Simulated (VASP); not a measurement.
A run of VASP 6.6.1:

INCAR

```
SYSTEM = BN
  ALGO = Normal
  EDIFF = 1E-7
  EDIFFG = -0.002
  ENCUT = 600
  GGA = PE
  GGA_COMPAT = .FALSE.
  IBRION = 2
  ISIF = 3
  ISMEAR = 0
  LASPH = .TRUE.
  LCHARG = .FALSE.
  LREAL = .FALSE.
  LWAVE = .FALSE.
  NELM = 120
  NELMIN = 4
  NSW = 100
  PREC = Accurate
  SIGMA = 0.02
```

File KPOINTS:

```
k-points
0
G
  12 12 4
  0 0 0
```

File POSCAR:

```
BN
1.0
    2.5115118756      0.0000000000      0.0000000000
   -1.2557559378      2.1750330862      0.0000000000
    0.0000000000      0.0000000000      8.4577738634
B N
2 2
Direct
    0.3333333333      0.6666666667      0.2500000000
    0.6666666667      0.3333333333      0.7500000000
    0.3333333333      0.6666666667      0.7500000000
    0.6666666667      0.3333333333      0.2500000000
```

Potentials or basis: VASP PAW PBE potentials, release 64 (B, N).

Command:

```sh
$ cat potpaw_PBE.64/B/POTCAR potpaw_PBE.64/N/POTCAR > POTCAR
$ mpirun -np 1 vasp_std > vasp.out
```

Hardware: 1 thread of Intel(R) Xeon(R) Processor (Emerald Rapids), with other jobs on the host.

Estimate the wall time of this run.

It took 4.8 min on 1 thread of Intel(R) Xeon(R) Processor (Emerald Rapids), on a shared host, peak memory 0.19 GiB. Counts: scf iterations 114, k points 57, ion steps 15.
